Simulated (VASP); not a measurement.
# Na (Im-3m) in VASP: further runs, part 2 of 2

VASP 6.6.1. Earlier steps stand in the parts before.

### 3 Single point, PBEsol

This run uses another cell than the first one, of 6.37 Å³/atom.

Input file INCAR:

```
ALGO = Normal
EDIFF = 1E-6
ENCUT = 500
GGA = PS
GGA_COMPAT = False
ISIF = 2
ISMEAR = 0
LASPH = True
LCHARG = True
LELF = True
LREAL = False
LVHAR = True
LWAVE = False
NBANDS = 10
NELM = 120
PREC = Accurate
SIGMA = 0.1
```

Input file KPOINTS:

```
k-points
0
Gamma
  22 22 22
```

Input file POSCAR:

```
Na
1.0
   -1.1678699606      1.1678699606      1.1678699606
    1.1678699606     -1.1678699606      1.1678699606
    1.1678699606      1.1678699606     -1.1678699606
Na
1
Direct
    0.0000000000      0.0000000000      0.0000000000
```

Potentials or basis: VASP PAW PBE potentials, release 64 (Na_pv).

Run with:

```bash
> cat potpaw_PBE.64/Na_pv/POTCAR > POTCAR
> mpirun -np 1 vasp_std > vasp.out
```

Run time: 9.1 s. Hardware: 1 thread of Intel Xeon (Emerald Rapids), shared host; peak memory 0.12 GiB.

Results (log left out):

- Free energy: 6.9933 eV
- Pressure: 404.5 GPa
- Band gap on the k mesh: zero (an odd number of electrons rules out a gap without spin polarisation)

Levels at points of the mesh, in eV from the Fermi level:
```
           k point  band 1  band 2  band 3  band 4  band 5  band 6  band 7  band 8
(0.00, 0.00, 0.00)  -29.17  -29.17  -29.17   -9.11   25.97   25.97   25.97   27.56
(0.50, 0.00, 0.00)  -33.42  -30.17  -29.29    1.22    2.55   14.75   23.53   27.53
(0.50, 0.50, 0.50)  -31.56  -31.56  -31.56    3.03    3.03   16.02   16.02   16.02
```

Caveat: atoms lie so close that the PAW spheres overlap strongly, which falsifies energies and pressures; the cell stands under pressure; the PAW data sets were made with another functional, which shifts forces and pressure a little.

### 4 Single point, PBEsol

This run uses another cell than the first one, of 7.10 Å³/atom.

Input file INCAR:

```
SYSTEM = Na
PREC = Accurate
ENCUT = 500
EDIFF = 1E-6
ISMEAR = 0
SIGMA = 0.1
LREAL = .FALSE.
LASPH = .TRUE.
NELM = 120
ALGO = Normal
ISIF = 2
LWAVE = .FALSE.
LCHARG = .FALSE.
GGA = PS
NBANDS = 10
GGA_COMPAT = .FALSE.
```

Input file KPOINTS:

```
Automatic mesh
0
G
  22 22 22
  0 0 0
```

Input file POSCAR:

```
Na
1.0
   -1.2110150467      1.2110150467      1.2110150467
    1.2110150467     -1.2110150467      1.2110150467
    1.2110150467      1.2110150467     -1.2110150467
Na
1
Direct
    0.0000000000      0.0000000000      0.0000000000
```

Run with:

```bash
> cat potpaw_PBE.64/Na_pv/POTCAR > POTCAR
> mpirun -np 1 vasp_std > vasp.out
```

Wall time 10 s (1 thread of Intel Xeon 8481C, shared host); peak memory 0.12 GiB.

The run converged. Its results:

```
Free energy            : 5.3896 eV
Pressure               : 303.0 GPa
Band gap on the k mesh : zero (an odd number of electrons rules out a gap without spin polarisation)
```

Levels at points of the mesh, in eV from the Fermi level:
| k point | band 1 | band 2 | band 3 | band 4 | band 5 | band 6 |
| --- | --- | --- | --- | --- | --- | --- |
| (0.00, 0.00, 0.00) | -28.31 | -28.31 | -28.31 | -8.77 | 25.10 | 25.10 |
| (0.50, 0.00, 0.00) | -31.74 | -29.13 | -28.40 | 1.55 | 2.28 | 14.68 |
| (0.50, 0.50, 0.50) | -30.26 | -30.26 | -30.26 | 3.77 | 3.77 | 14.96 |

Caveat: atoms lie so close that the PAW spheres overlap strongly, which falsifies energies and pressures; the cell stands under pressure; the PAW data sets were made with another functional, which shifts forces and pressure a little.

### 5 Relaxation of cell and atoms, PBEsol, target pressure 400 GPa, at which the enthalpy is minimised

This run uses another cell than the first one, of 7.10 Å³/atom.

Input file INCAR:

```
  PREC = Accurate
  ENCUT = 500
  EDIFF = 1E-7
  ISMEAR = 0
  SIGMA = 0.1
  LREAL = F
  LASPH = T
  NELM = 120
  ALGO = Normal
  ISIF = 3
  LWAVE = F
  LCHARG = F
  GGA = PS
  IBRION = 2
  NSW = 70
  EDIFFG = -0.004
  PSTRESS = 4000.0
  GGA_COMPAT = F
  NELMIN = 4
```

Input file KPOINTS:

```
Automatic mesh
0
Gamma
  22 22 22
```

POSCAR is that of step 4.

Run with:

```bash
> cat potpaw_PBE.64/Na_pv/POTCAR > POTCAR
> mpirun -np 1 vasp_std > vasp.out
```

It took 29 s on 1 thread of Intel Xeon 8481C, shared host; peak memory 0.12 GiB.

Results (log left out):

| Item | Value |
| --- | --- |
| Free energy | 6.9215 eV |
| Relaxed volume | 6.40 Å³/atom |
| Relaxed cell | a = 2.026 Å, b = 2.026 Å, c = 2.026 Å, α = 109.47°, β = 109.47°, γ = 109.47° |
| Space group after relaxing (to 0.1 Å) | Im-3m (No. 229) |
| Energy change on relaxing (the run minimises the enthalpy) | +1531.9 meV/atom |
| Ionic steps | 5 |
| Pressure after relaxing | 400.0 GPa |
| Band gap on the k mesh | zero (an odd number of electrons rules out a gap without spin polarisation) |

Step by step:
```csv
step,energy change (eV),largest force (eV/Å),pressure (GPa),volume (Å³)
1,0.0000,0.0000,303.02,7.10
2,17.1595,0.0000,1744.35,3.54
3,1.0459,0.0000,368.30,6.60
4,1.4154,0.0000,392.33,6.45
5,1.5319,0.0000,400.02,6.40
```

Final structure:
```cif
data_structure
_symmetry_space_group_name_H-M 'P 1'
_symmetry_Int_Tables_number 1
_cell_length_a 2.0258
_cell_length_b 2.0258
_cell_length_c 2.0258
_cell_angle_alpha 109.471
_cell_angle_beta 109.471
_cell_angle_gamma 109.471
_cell_volume 6.40
loop_
_atom_site_label
_atom_site_type_symbol
_atom_site_fract_x
_atom_site_fract_y
_atom_site_fract_z
_atom_site_occupancy
Na1 Na 0.00000 0.00000 0.00000 1
```

Levels at points of the mesh, in eV from the Fermi level:
| k point | band 1 | band 2 | band 3 | band 4 | band 5 | band 6 | band 7 |
| --- | --- | --- | --- | --- | --- | --- | --- |
| (0.00, 0.00, 0.00) | -29.13 | -29.13 | -29.13 | -9.09 | 25.93 | 25.93 | 27.61 |
| (0.50, 0.00, 0.00) | -33.35 | -30.13 | -29.25 | 1.24 | 2.54 | 14.75 | 23.49 |
| (0.50, 0.50, 0.50) | -31.51 | -31.51 | -31.51 | 3.07 | 3.07 | 15.97 | 15.97 |

Caveat: the cell is relaxed towards a set pressure, so the run minimises the enthalpy, not the energy; atoms lie so close that the PAW spheres overlap strongly, which falsifies energies and pressures; the PAW data sets were made with another functional, which shifts forces and pressure a little.

### 6 Relaxation of cell and atoms, PBEsol, target pressure 400 GPa, at which the enthalpy is minimised

This run uses another cell than the first one, of 6.37 Å³/atom.

Input file INCAR:

```
SYSTEM = Na
  PREC = Accurate
  ENCUT = 500
  EDIFF = 1E-7
  ISMEAR = 0
  SIGMA = 0.1
  LREAL = .FALSE.
  LASPH = .TRUE.
  NELM = 120
  ALGO = Normal
  ISIF = 3
  LWAVE = .FALSE.
  LCHARG = .FALSE.
  GGA = PS
  IBRION = 2
  NSW = 70
  EDIFFG = -0.004
  PSTRESS = 4000.0
  GGA_COMPAT = .FALSE.
  NELMIN = 4
```

Input file KPOINTS:

```
regular mesh
0
G
  22 22 22
  0 0 0
```

Input file POSCAR:

```
Na
1.0
   -1.1678699606      1.1678699606      1.1678699606
    1.1678699606     -1.1678699606      1.1678699606
    1.1678699606      1.1678699606     -1.1678699606
Na
1
Direct
    0.0000000000      0.0000000000      0.0000000000
```

Potentials or basis: VASP PAW PBE potentials, release 64 (Na_pv).

Run with:

```bash
> cat potpaw_PBE.64/Na_pv/POTCAR > POTCAR
> mpirun -np 1 vasp_std > vasp.out
```

Wall time 19 s (1 thread of Intel Xeon 8481C, shared host); peak memory 0.12 GiB.

The run converged. Its results:

```
Free energy                                                : 6.9234 eV
Relaxed volume                                             : 6.40 Å³/atom
Relaxed cell                                               : a = 2.026 Å, b = 2.026 Å, c = 2.026 Å, α = 109.47°, β = 109.47°, γ = 109.47°
Space group after relaxing (to 0.1 Å)                      : Im-3m (No. 229)
Energy change on relaxing (the run minimises the enthalpy) : -69.8 meV/atom
Ionic steps                                                : 3
Pressure after relaxing                                    : 400.0 GPa
Band gap on the k mesh                                     : zero (an odd number of electrons rules out a gap without spin polarisation)
```

Step by step:
| step | energy change (eV) | largest force (eV/Å) | pressure (GPa) | volume (Å³) |
| --- | --- | --- | --- | --- |
| 1 | 0.0000 | 0.0000 | 404.60 | 6.37 |
| 2 | -0.4150 | 0.0000 | 377.28 | 6.54 |
| 3 | -0.0698 | 0.0000 | 399.96 | 6.40 |

Final structure:
```
Na
1.0
    -1.16957    1.16957    1.16957
     1.16957   -1.16957    1.16957
     1.16957    1.16957   -1.16957
Na
1
Direct
  0.00000 0.00000 0.00000
```

Levels at points of the mesh, in eV from the Fermi level:
```
           k point  band 1  band 2  band 3  band 4  band 5  band 6
(0.00, 0.00, 0.00)  -29.13  -29.13  -29.13   -9.09   25.94   25.94
(0.50, 0.00, 0.00)  -33.35  -30.13  -29.25    1.24    2.54   14.75
(0.50, 0.50, 0.50)  -31.51  -31.51  -31.51    3.06    3.06   15.97
```

Caveat: the cell is relaxed towards a set pressure, so the run minimises the enthalpy, not the energy; atoms lie so close that the PAW spheres overlap strongly, which falsifies energies and pressures; the PAW data sets were made with another functional, which shifts forces and pressure a little. Zero-point motion and thermal expansion aren't in these numbers.

### 7 Summary

| task | cell | gap on the mesh (eV) | pressure (GPa) |
| --- | --- | --- | --- |
| single point | a = 2.611 Å, angles 109.5°, 1 atom | none | 47.8 |
| single point | a = 2.023 Å, angles 109.5°, 1 atom | none | 404.5 |
| single point | a = 2.098 Å, angles 109.5°, 1 atom | none | 303.0 |
| relaxation of cell and atoms | relaxed to 400 GPa from a = 2.098 Å, angles 109.5°, 1 atom | none | 400.0 |
| relaxation of cell and atoms | relaxed to 400 GPa from a = 2.023 Å, angles 109.5°, 1 atom | none | 400.0 |

Alike in all rows: level PBEsol; potentials or basis VASP PAW PBE potentials, release 64 (Na_pv); no spin polarisation; k mesh 22 × 22 × 22; cutoff (eV) 500; smearing gaussian 0.1 eV.

Caveats: the PAW data sets were made with another functional, which shifts forces and pressure a little; atoms lie so close that the PAW spheres overlap strongly, which falsifies energies and pressures (at least some runs); the cell stands under pressure (at least some runs); the cell is relaxed towards a set pressure, so the run minimises the enthalpy, not the energy (at least some runs).

Absolute energies hang on the potentials; compare differences alone.
